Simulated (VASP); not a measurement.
A run of VASP 6.6.1 is set up as follows.

The input INCAR:

```
SYSTEM = HfC
  PREC = Accurate
  ENCUT = 520
  EDIFF = 1E-7
  ISMEAR = -1
  SIGMA = 0.08
  LREAL = .False.
  LASPH = .True.
  NELM = 80
  ALGO = Normal
  ISIF = 2
  LWAVE = .False.
  LCHARG = .True.
  GGA = PE
  LELF = .True.
  LVHAR = .True.
  NBANDS = 14
```

File KPOINTS:

```
regular mesh
0
Gamma
  14 14 13
  0 0 0
```

POSCAR

```
HfC
1.0
    3.2354803994      0.0000000000      0.0000000000
   -1.6177401997      2.8020082193      0.0000000000
    0.0000000000      0.0000000000      2.9143827057
Hf C
1 1
Direct
    0.0000000000      0.0000000000      0.0000000000
    0.3333333333      0.6666666667      0.5000000000
```

Potentials or basis: VASP PAW PBE potentials, release 64 (Hf_pv, C).

Launch:

```console
$ cat potpaw_PBE.64/Hf_pv/POTCAR potpaw_PBE.64/C/POTCAR > POTCAR
$ mpirun -np 1 vasp_std > vasp.out
```

**Question.** Predict the band gap on the k mesh.

**Answer.** Zero (bands 7 and 8 overlap by 0.13 eV).

**Question.** What does it give for the pressure?

**Answer.** -0.8 GPa.

Stress tensor (GPa, compression positive):
```
-0.64  0.00  0.00
 0.00 -0.64  0.00
 0.00  0.00 -1.21
```

Caveat: spin-orbit coupling is left out, which moves the levels of the heavy elements.

The PBE single point behind this (2 atoms in its input) took 24 s on one MPI rank of Intel Xeon Platinum 8488C (Sapphire Rapids). The host was shared with other jobs, which can slow a run.
